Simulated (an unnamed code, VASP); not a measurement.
## TiC: VASP beside the unnamed code

```
Ti C
1.0
    -4.33234    4.33234    4.33234
     4.33234   -4.33234    4.33234
     4.33234    4.33234   -4.33234
Ti C
16 16
Direct
  0.00000 0.00000 0.00000
  0.00000 0.25000 0.75000
  0.00000 0.50000 0.50000
  0.00000 0.75000 0.25000
  0.25000 0.00000 0.75000
  0.25000 0.25000 0.50000
  0.25000 0.50000 0.25000
  0.25000 0.75000 0.00000
  0.50000 0.00000 0.50000
  0.50000 0.25000 0.25000
  0.50000 0.50000 0.00000
  0.50000 0.75000 0.75000
  0.75000 0.00000 0.25000
  0.75000 0.25000 0.00000
  0.75000 0.50000 0.75000
  0.75000 0.75000 0.50000
  0.00000 0.00000 0.50000
  0.00000 0.25000 0.25000
  0.00000 0.50000 0.00000
  0.00000 0.75000 0.75000
  0.25000 0.00000 0.25000
  0.25000 0.25000 0.00000
  0.25000 0.50000 0.75000
  0.25000 0.75000 0.50000
  0.50000 0.00000 0.00000
  0.50000 0.25000 0.75000
  0.50000 0.50000 0.50000
  0.50000 0.75000 0.25000
  0.75000 0.00000 0.75000
  0.75000 0.25000 0.50000
  0.75000 0.50000 0.25000
  0.75000 0.75000 0.00000
```

Alike in both runs: task single point; functional PBEsol; k mesh 3 × 3 × 3; occupations methfessel-paxton of order 1, width 0.1 eV; no spin polarisation.

|  | VASP | unnamed code |
| --- | --- | --- |
| version | VASP 6.6.1 | unnamed code |
| potentials or method | VASP PAW PBE potentials, release 64 (Ti_sv, C) | plane-wave PAW DFT |
| plane-wave cutoff (eV) | 600 | 420 |
| valence electrons in the cell | 256 | 256 |

```tsv
	VASP	unnamed code	unnamed code less VASP
pressure (GPa)	-6.8	-7.0	-0.26
```

VASP's potentials were made for PBE, not for PBEsol, and the unnamed code warns of the same on its side.

How long it took:

|  | VASP | unnamed code |
| --- | --- | --- |
| wall time | not given | 2.9 s |
| run on | 1 core | 8 threads |
| processor | virtual AMD Turin | AMD EPYC 7R43 (Zen 3) |
| launch command | `mpirun -np 1 vasp_std > vasp.out` | `dft run input.yaml --threads 8 --pin off --max-ram 19783MiB --backend cpu --events-out ev --progress --plain --runs-dir out` |

Each time is that of a single run on a shared host, so it is rough. A time includes anything else that the run computed. The unnamed code was a development build.
